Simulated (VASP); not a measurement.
Wanted: the native input for a VASP 6.6.1 run.

```
Task                   : single point
Functional             : PBE
Potentials or basis    : VASP PAW PBE potentials, release 64 (Mo_sv, Se, S)
Cutoff                 : 400 eV
k mesh                 : 6 × 6 × 1
Occupations            : gaussian, width 0.02 eV
Spin                   : no spin polarisation
Dipole correction      : yes
Further INCAR settings : ALGO = Normal; EDIFF = 1e-06; NBANDS = 20; NELMDL = -8
```

The structure of MoSeS lies in POSCAR:

```
MoSeS
1.0
    3.2512252150      0.0000000000      0.0000000000
   -1.6256126070      2.8156436300      0.0000000000
    0.0000000000      0.0000000000     26.4637467560
Mo Se S
1 1 1
Direct
    0.0000000000      0.0000000000      0.5033200088
    0.3333333333      0.6666666667      0.4389377210
    0.3333333333      0.6666666667      0.5610622790
```

One way to write it, as run:

INCAR

```
SYSTEM = MoSeS
PREC = Accurate
ENCUT = 400
EDIFF = 1E-6
ISMEAR = 0
SIGMA = 0.02
LREAL = .FALSE.
LASPH = .TRUE.
NELM = 120
ALGO = Normal
ISIF = 2
LWAVE = .FALSE.
LCHARG = .FALSE.
LDIPOL = .TRUE.
IDIPOL = 3
DIPOL = 0.5 0.5 0.501
GGA = PE
NBANDS = 20
GGA_COMPAT = .FALSE.
NELMDL = -8
```

KPOINTS

```
regular mesh
0
G
  6 6 1
  0 0 0
```

Potentials or basis: VASP PAW PBE potentials, release 64 (Mo_sv, Se, S).

Launch:

```sh
$ cat potpaw_PBE.64/Mo_sv/POTCAR potpaw_PBE.64/Se/POTCAR potpaw_PBE.64/S/POTCAR > POTCAR
$ mpirun -np 1 vasp_std > vasp.out
```

Results of the run:

* Largest force: 0.045 eV/Å
* Band gap on the k mesh: 1.56 eV

Wall time 33 s on 1 thread of Intel(R) Xeon(R) Platinum 8488C (Sapphire Rapids), on a shared host, peak memory 0.3 GiB.
